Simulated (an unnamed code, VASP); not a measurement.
**One calculation of Sc, two programs**

```
Sc
1.0
     3.22691    0.00000    0.00000
    -1.61345    2.79458    0.00000
     0.00000    0.00000    5.00943
Sc
2
Direct
  0.33333 0.66667 0.25000
  0.66667 0.33333 0.75000
```

Alike in both runs: task single point; functional LDA; k mesh 11 × 11 × 6; occupations gaussian, width 0.03 eV; no spin polarisation.

```csv
,VASP,unnamed code
version,VASP 6.6.1,unnamed code
potentials or method,"VASP PAW LDA potentials, release 64 (Sc_sv), cutoff 500 eV","plane waves (420 eV) with PAW, scalar-relativistic"
valence electrons in the cell,22,22
```

VASP gave:

```
pressure (GPa)                                                : -0.2
traceless stress, the component that is largest in VASP (GPa) : -0.09
```

Q: Estimate the unnamed code's values.

A: Pressure (GPa): -0.3; traceless stress, the component that is largest in VASP (GPa): -0.09.

LDA's correlation is that of Perdew and Zunger in VASP and of Perdew and Wang (1992) in the unnamed code.

How long it took:

|  | VASP | unnamed code |
| --- | --- | --- |
| wall time | not given | 1.2 s |
| run on | 1 core | 2 threads |
| processor | Intel Xeon 6975P-C (Granite Rapids) | Arm Neoverse V2 |
| launch command | `mpirun -np 1 vasp_std > vasp.out` | `dft run input.yaml --threads 2 --pin off --max-ram 5120MiB --backend cpu --events-out ev --progress --plain --runs-dir out` |

Each run was timed once on a shared host, so it is rough. A run may also have computed things that aren't shown. The unnamed code was a development build. These times show the scale of the cost.
